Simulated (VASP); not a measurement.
Crystal: Co.

```
CELL_PARAMETERS angstrom
2.52700 0.00000 0.00000
-1.26350 2.18845 0.00000
0.00000 0.00000 4.11900
ATOMIC_POSITIONS crystal
Co 0.33333 0.66667 0.25000
Co 0.66667 0.33333 0.75000
```

Base run:

```yaml
Program: VASP 6.6.1
Functional: PBE
Potentials_or_basis: VASP PAW PBE potentials, release 64 (Co)
Cutoff: 600 eV
k_mesh: 11 × 11 × 6
Occupations: fermi-dirac, width 0.001 eV
Spin: collinear spin, ferromagnetic start
Starting_moments: "[3.0, 3.0] μB"
```

Its results: pressure -10.9 GPa; net moment 3.13 μB per cell; site moments Co +1.60 μB.

Q: The run is repeated on the same cell with these changes: occupations from fermi-dirac, width 0.001 eV to fermi-dirac, width 0.1 eV. What comes out?

A: Pressure -10.1 GPa; net moment 3.20 μB per cell; site moments Co +1.63 μB.

Caveats: the cell stands under tension.

Run times: of two timed runs behind this (PBE single point; inputs of 2 atoms), the shorter took 1.8 min of wall time and the longer 2.1 min, on one MPI rank of Intel Xeon 8481C. Launch command: `mpirun -np 1 vasp_std > vasp.out`. The hosts were shared with other jobs.
